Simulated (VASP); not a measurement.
AlN, 2 atoms in the cell. Symmetry: F-43m, No. 216, cubic system. Conventional cell: a = 4.370 Å, b = 4.370 Å, c = 4.370 Å, α = 90.00°, β = 90.00°, γ = 90.00°. Within 2.5 Å of Al (site symmetry -43m) lie 4 N at 1.89 Å. Within 2.5 Å of N (site symmetry -43m) lie 4 Al at 1.89 Å. 

```yaml
Program: VASP 6.6.1
Task: single point
Functional: PBE
Potentials_or_basis: VASP PAW PBE potentials, release 64 (Al, N)
Cutoff: 600 eV
k_mesh: 16 × 16 × 16
Occupations: gaussian, width 0.01 eV
Spin: no spin polarisation
Dipole_correction: no
Further_INCAR_settings: ALGO = Normal; EDIFF = 1e-06; NBANDS = 11
```

Potentials or basis: VASP PAW PBE potentials, release 64 (Al, N).

Launch:

```console
$ cat potpaw_PBE.64/Al/POTCAR potpaw_PBE.64/N/POTCAR > POTCAR
$ mpirun -np 1 vasp_std > vasp.out
```

Hardware: 1 thread of Intel Xeon 8481C, with other jobs on the host.

Question: How long does it take, and how much memory?

Answer: Wall time 36 s on 1 thread of Intel Xeon 8481C (shared host), peak memory 0.18 GiB. Counts: scf iterations 12, k points 145.
